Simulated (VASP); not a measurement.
GaP: vibrations by perturbation theory with PBE

Crystal: GaP.

```
CELL_PARAMETERS angstrom
0.00000 2.75256 2.75256
2.75256 0.00000 2.75256
2.75256 2.75256 0.00000
ATOMIC_POSITIONS crystal
Ga 0.00000 0.00000 0.00000
P 0.25000 0.25000 0.25000
```

```
Program                : VASP 6.6.1
Task                   : vibrations by perturbation theory
Functional             : PBE
Potentials or basis    : VASP PAW PBE potentials, release 64 (Ga_d, P)
Cutoff                 : 500 eV
k mesh                 : 6 × 6 × 6
Occupations            : gaussian, width 0.01 eV
Spin                   : no spin polarisation
Dipole correction      : no
Further INCAR settings : ALGO = Normal; EDIFF = 1e-08; NBANDS = 16; IBRION = 8; NSW = 1
```

```
Electronic dielectric tensor (diagonal)                 : 13.58
Born charges (mean of the diagonal)                     : Ga +2.42; P -2.42 e
Highest phonon frequency at Γ, LO-TO splitting left out : 344 cm⁻¹
```

Phonon frequencies in cm⁻¹ (negative: imaginary):
| q point | frequencies |
| --- | --- |
| (0.000, 0.000, 0.000) | 0 0 0 344 344 344 |

Electronic dielectric tensor:
```
13.58  0.00  0.00
 0.00 13.58  0.00
 0.00  0.00 13.58
```

Born effective charge tensors (e):
atom 1, Ga
```
2.42 0.00 0.00
0.00 2.42 0.00
0.00 0.00 2.42
```
atom 2, P
```
-2.42  0.00  0.00
 0.00 -2.42  0.00
 0.00  0.00 -2.42
```

Run time: 5.7 min on 1 thread of AMD EPYC 7R43 64-Core Processor (Zen 3), with other jobs on the host, peak memory 0.18 GiB.
